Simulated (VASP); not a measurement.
ScSi2: electric field gradients with PBEsol

The system is ScSi2.

```xyz
3
Lattice="3.5868 0.0000 0.0000 -1.7934 3.1063 0.0000 0.0000 0.0000 3.8700" Properties=species:S:1:pos:R:3 pbc="T T T"
Sc    0.0000    0.0000    0.0000
Si    0.0000    2.0708    1.9350
Si    1.7934    1.0354    1.9350
```

This cell differs from its parent crystal: equal xx and yy strain of -2 %.

| Quantity | Value |
| --- | --- |
| Program | VASP 6.6.1 |
| Task | electric field gradients |
| Functional | PBEsol |
| Potentials or basis | VASP PAW PBE potentials, release 64 (Sc_sv, Si) |
| Cutoff | 400 eV |
| k mesh | 13 × 13 × 11 |
| Occupations | fermi-dirac, width 0.05 eV |
| Spin | no spin polarisation |
| Dipole correction | no |
| Further INCAR settings | ALGO = Normal; EDIFF = 1e-08; NBANDS = 16 |

```json
{
 "Pressure": "32.1 GPa",
 "Band gap on the k mesh": "zero (an odd number of electrons rules out a gap without spin polarisation)",
 "Largest electric field gradient by atom": "Sc -1.6; Si +21.4 V/Å²"
}
```

Stress tensor (GPa, compression positive):
```
48.21  0.00  0.00
 0.00 48.21  0.00
 0.00  0.00 -0.17
```

Levels at points of the mesh, in eV from the Fermi level:
```csv
k point,band 7,band 8,band 9,band 10,band 11,band 12
"(0.00, 0.00, 0.00)",-3.42,-3.42,-2.31,1.15,1.15,1.69
```

Electric field gradients, principal values (V/Å²):
| atom | least | middle | greatest (by size) |
| --- | --- | --- | --- |
| 1 Sc | 0.814 | 0.818 | -1.632 |
| 2 Si | -10.702 | -10.702 | 21.404 |
| 3 Si | -10.702 | -10.702 | 21.404 |

Run time: 68 s on 1 thread of Intel Xeon 8481C (shared host), peak memory 0.18 GiB.

Caveat: the cell differs from its parent crystal (equal xx and yy strain of -2 %); the stress differs along the axes, from -0 to 48 GPa; without QUAD_EFG the Cq values of the log hold for a quadrupole moment of 1 mb, not for the nuclei; the PAW data sets were made with another functional, which shifts forces and pressure a little; an odd number of electrons without spin polarisation forces a metal; a magnetic or distorted state may lie lower.
